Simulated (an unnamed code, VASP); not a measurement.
# Hf3As4: VASP beside the unnamed code

INCAR

```
SYSTEM = Hf3As4
PREC = Accurate ; ENCUT = 600
EDIFF = 1E-6 ; ISMEAR = 0
SIGMA = 0.02 ; LREAL = .FALSE.
LASPH = .TRUE. ; NELM = 80
ALGO = Normal ; ISIF = 3
LWAVE = .FALSE. ; LCHARG = .FALSE.
GGA = PE ; IBRION = 2
NSW = 100 ; EDIFFG = -0.01
```

File KPOINTS:

```
regular mesh
0
G
  6 6 6
  0 0 0
```

POSCAR

```
Hf3As4
1.0
    5.8680879123      0.0000000000      0.0000000000
    0.0000000000      5.8680879123      0.0000000000
    0.0000000000      0.0000000000      5.8680879123
Hf As
3 4
Direct
    0.0000000000      0.0000000000      0.5000000000
    0.0000000000      0.5000000000      0.0000000000
    0.5000000000      0.0000000000      0.0000000000
    0.2653884697      0.2653884697      0.2653884697
    0.2653884697      0.7346115303      0.7346115303
    0.7346115303      0.2653884697      0.7346115303
    0.7346115303      0.7346115303      0.2653884697
```

Input for the unnamed code:

```yaml
crystal:
  lattice:
    - [5.8680879123, 0.0, 0.0]
    - [0.0, 5.8680879123, 0.0]
    - [0.0, 0.0, 5.8680879123]
  atoms:
    - { symbol: Hf, position: [0.0, 0.0, 0.5] }
    - { symbol: Hf, position: [0.0, 0.5, 0.0] }
    - { symbol: Hf, position: [0.5, 0.0, 0.0] }
    - { symbol: As, position: [0.2653884697, 0.2653884697, 0.2653884697] }
    - { symbol: As, position: [0.2653884697, 0.7346115303, 0.7346115303] }
    - { symbol: As, position: [0.7346115303, 0.2653884697, 0.7346115303] }
    - { symbol: As, position: [0.7346115303, 0.7346115303, 0.2653884697] }
basis:
  ecutwfc: 420
kpoints:
  mp_grid: { grid: [6, 6, 6] }
hamiltonian:
  xc: pbe
scf:
  occupations: { method: gaussian, width: 0.02 }
output:
  forces: true
  stress: true
  eigenvalues: true
relax:
  adjacent_minimum: "off"
  f_tol: 0.01
  max_steps: 80
  cell: { stress_tol: 0.05 }
```

Change from the starting cell: ordered vacancies on the cation sites of zinc blende (P-43m, No. 215).

Alike in both runs: task relaxation of cell and atoms; functional PBE; k mesh 6 × 6 × 6; occupations gaussian, width 0.02 eV; no spin polarisation.

|  | VASP | unnamed code |
| --- | --- | --- |
| version | VASP 6.6.1 | unnamed code |
| potentials or method | VASP PAW PBE potentials, release 64 (Hf_pv, As) | scalar-relativistic, plane waves, PAW |
| plane-wave cutoff (eV) | 600 | 420 |
| valence electrons in the cell | 50 | 138 |

|  | VASP | unnamed code | unnamed code less VASP |
| --- | --- | --- | --- |
| gap on the k mesh at the Fermi level, each at its own relaxed structure (eV) | 1.06 | 1.07 | +0.006 |
| relaxed volume (Å³/atom) | 28.80 | 28.87 | +0.062 |
| relaxed length of the cell vector where the two differ most in proportion (Å) | 5.864 | 5.868 | +0.0042 |

VASP's potentials hold 50 valence electrons a cell and the unnamed code's 138, so a difference there can come from the potentials and not from the codes.

Spin-orbit coupling is off throughout.

Run times:

|  | VASP | unnamed code |
| --- | --- | --- |
| wall time | not given | 88 s |
| run on | 1 core | 1 thread |
| processor | AMD EPYC 9R45 (Zen 5) | Arm Neoverse V1 |
| launch command | `mpirun -np 1 vasp_std > vasp.out` | `dft run input.yaml --threads 1 --pin off --max-ram 2048MiB --backend cpu --events-out ev --progress --plain --runs-dir out` |

Each run was timed once on a shared host, so it is rough. The unnamed code's time covers its whole relaxation, of 2 steps. The unnamed code was a development build.
